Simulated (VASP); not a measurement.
Crystal: C.

```xyz
8
Lattice="2.5221 0.0000 0.0000 -1.2611 2.1842 0.0000 0.0000 0.0000 8.2371" Properties=species:S:1:pos:R:3 pbc="T T T"
C     1.2611    0.7281    6.9501
C     0.0000    1.4561    2.8315
C     1.2611    0.7281    5.4056
C     0.0000    1.4561    1.2870
C     0.0000    0.0000    7.4649
C     0.0000    0.0000    3.3463
C     0.0000    0.0000    4.8908
C     0.0000    0.0000    0.7722
```

Base run:

```yaml
Program: VASP 6.6.1
Functional: HSE06
Potentials_or_basis: VASP PAW PBE potentials, release 64 (C)
Cutoff: 520 eV
k_mesh: 8 × 8 × 2
Occupations: fermi-dirac, width 0.05 eV
Spin: no spin polarisation
```

Its results: band gap on the k mesh 5.59 eV (least direct gap 6.53 eV); pressure -6.8 GPa; largest force 0.335 eV/Å.

Question: The run is repeated on the same cell with these changes: functional from HSE06 to PBE0. What comes out?

Answer: Band gap on the k mesh 6.36 eV (least direct gap 7.29 eV); pressure -7.0 GPa; largest force 0.333 eV/Å.

Caveats: the PAW data sets were made with another functional, which shifts forces and pressure a little; the stress differs along the axes, from -11 to 2 GPa (at least some runs); the stress differs along the axes, from -11 to 1 GPa (at least some runs).

A k mesh can miss the band edges.

Wall-clock times with 8 atoms in the input: HSE06 single point, 9.2 min; PBE0 single point, 10 min. They ran on 2 MPI ranks of Intel Xeon 6975P-C (Granite Rapids). Launch command: `mpirun -np 2 vasp_std > vasp.out`. This isn't a like-for-like benchmark. The hosts were shared with other jobs, which can slow a run.
